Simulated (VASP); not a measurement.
# ZnS: dielectric tensor with PBE

Crystal: ZnS.

```
CELL_PARAMETERS angstrom
0.00000 2.69410 2.69410
2.69410 0.00000 2.69410
2.69410 2.69410 0.00000
ATOMIC_POSITIONS crystal
Zn 0.25000 0.25000 0.25000
S 0.00000 0.00000 0.00000
```

- Program: VASP 6.6.1
- Task: dielectric tensor
- Functional: PBE
- Potentials or basis: VASP PAW PBE potentials, release 64 (Zn, S)
- Cutoff: 400 eV
- k mesh: 6 × 6 × 6
- Occupations: gaussian, width 0.01 eV
- Spin: no spin polarisation
- Dipole correction: no
- Further INCAR settings: ALGO = Normal; EDIFF = 1e-08

```yaml
Band_gap_on_the_k_mesh: 2.15 eV
Electronic_dielectric_tensor_diagonal: 6.30
Born_charges_mean_of_the_diagonal: Zn +2.05; S -2.05 e
```

Levels at points of the mesh, in eV from the valence-band top:
| k point | band 6 | band 7 | band 8 | band 9 | band 10 | band 11 | band 12 | band 13 |
| --- | --- | --- | --- | --- | --- | --- | --- | --- |
| (0.00, 0.00, 0.00) | -5.86 | 0.00 | 0.00 | 0.00 | 2.15 | 6.39 | 6.39 | 6.39 |
| (0.50, 0.00, 0.00) | -5.66 | -5.35 | -0.88 | -0.88 | 3.33 | 6.92 | 6.92 | 8.91 |
| (0.50, 0.50, 0.00) | -5.65 | -4.59 | -2.25 | -2.25 | 3.39 | 4.07 | 11.04 | 12.03 |

Electronic dielectric tensor:
```
6.30 0.00 0.00
0.00 6.30 0.00
0.00 0.00 6.30
```

Born effective charge tensors (e):
atom 1, Zn
```
2.05 0.00 0.00
0.00 2.05 0.00
0.00 0.00 2.05
```
atom 2, S
```
-2.05  0.00  0.00
 0.00 -2.05  0.00
 0.00  0.00 -2.05
```

It took 2.1 min on 1 thread of Intel(R) Xeon(R) Platinum 8259CL CPU @ 2.50GHz (Skylake/Cascade Lake) (shared host), peak memory 0.18 GiB.
